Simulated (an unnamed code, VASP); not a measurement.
**Two plane-wave programs on Ti3H**

```
CELL_PARAMETERS angstrom
2.81935 0.00000 0.00000
-0.93978 2.65811 0.00000
0.00000 0.00000 21.32597
ATOMIC_POSITIONS crystal
Ti 0.50000 0.50000 0.18756
Ti 0.00000 0.00000 0.28927
Ti 0.50000 0.50000 0.39041
H 0.83333 0.83333 0.45184
```

Alike in both runs: task single point; functional PBE; k mesh 10 × 10 × 1; occupations gaussian, width 0.1 eV; no spin polarisation.

```csv
,VASP,unnamed code
version,VASP 6.6.1,unnamed code
potentials or method,"VASP PAW PBE potentials, release 64 (Ti_sv, H)","scalar-relativistic, plane waves, PAW"
plane-wave cutoff (eV),520,420
valence electrons in the cell,37,37
```

|  | VASP | unnamed code | unnamed code less VASP |
| --- | --- | --- | --- |
| gap on the k mesh at the Fermi level (eV) | none | none | - |
| rms of the force components (eV/Å) | 0.699 | 0.700 | +0.0015 |

Atom by atom the forces differ by 0.006 eV/Å (rms over components). A gap of «none» marks a metal or a gap that the smearing closes. The functional is the same, so the differences come from potentials, cutoffs and numerics.

Cost of the runs:

|  | VASP | unnamed code |
| --- | --- | --- |
| wall time | not given | 6.1 s |
| run on | 1 core | 1 thread |
| processor | AMD EPYC 7R13 (Zen 3) | Intel Xeon Platinum 8488C (Sapphire Rapids) |
| launch command | `mpirun -np 1 vasp_std > vasp.out` | `dft run input.yaml --threads 1 --pin off --max-ram 3072MiB --backend cpu --events-out ev --progress --plain --runs-dir out` |

Each time is that of a single run on a shared host, so it is rough. A run may also have computed things that aren't shown. The unnamed code was a development build.
